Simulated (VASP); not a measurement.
Mn3Cu: single point with PBE

Mn3Cu:

```
Mn Cu
1.0
     3.52522    0.00000    0.00000
     0.00000    3.52522    0.00000
     0.00000    0.00000    3.52522
Mn Cu
3 1
Direct
  0.00000 0.50000 0.50000
  0.50000 0.00000 0.50000
  0.50000 0.50000 0.00000
  0.00000 0.00000 0.00000
```

| Quantity | Value |
| --- | --- |
| Program | VASP 6.6.1 |
| Task | single point |
| Functional | PBE |
| Potentials or basis | VASP PAW PBE potentials, release 64 (Mn_pv, Cu) |
| Cutoff | 520 eV |
| k mesh | 12 × 12 × 12 |
| Occupations | gaussian, width 0.1 eV |
| Spin | no spin polarisation |
| Dipole correction | no |
| Further INCAR settings | ALGO = Fast; EDIFF = 1e-06; NBANDS = 33 |

| Quantity | Value |
| --- | --- |
| Pressure | 0.3 GPa |
| Band gap on the k mesh | zero (bands 25 and 26 overlap by 1.28 eV) |

Levels at points of the mesh, in eV from the Fermi level:
| k point | band 21 | band 22 | band 23 | band 24 | band 25 | band 26 | band 27 | band 28 | band 29 | band 30 |
| --- | --- | --- | --- | --- | --- | --- | --- | --- | --- | --- |
| (0.00, 0.00, 0.00) | -1.41 | 0.34 | 0.34 | 0.34 | 0.88 | 0.88 | 1.44 | 1.78 | 1.78 | 1.78 |
| (0.50, 0.00, 0.00) | -1.03 | -1.03 | -0.78 | -0.75 | -0.27 | -0.05 | -0.05 | 0.15 | 0.17 | 0.89 |
| (0.50, 0.50, 0.00) | -2.08 | -2.08 | -0.81 | -0.81 | -0.40 | -0.40 | -0.39 | 0.30 | 0.33 | 1.55 |
| (0.50, 0.50, 0.50) | -1.40 | -0.43 | -0.43 | -0.43 | 0.27 | 0.27 | 0.27 | 0.31 | 0.58 | 0.58 |

Run time: 110 s on 1 thread of Oxide Virtual Turin-like Processor, on a shared host, peak memory 0.19 GiB.

Caveat: the run has no spin polarisation. Spin polarisation is off, so any magnetic state and its effect on volume and gap are missing.
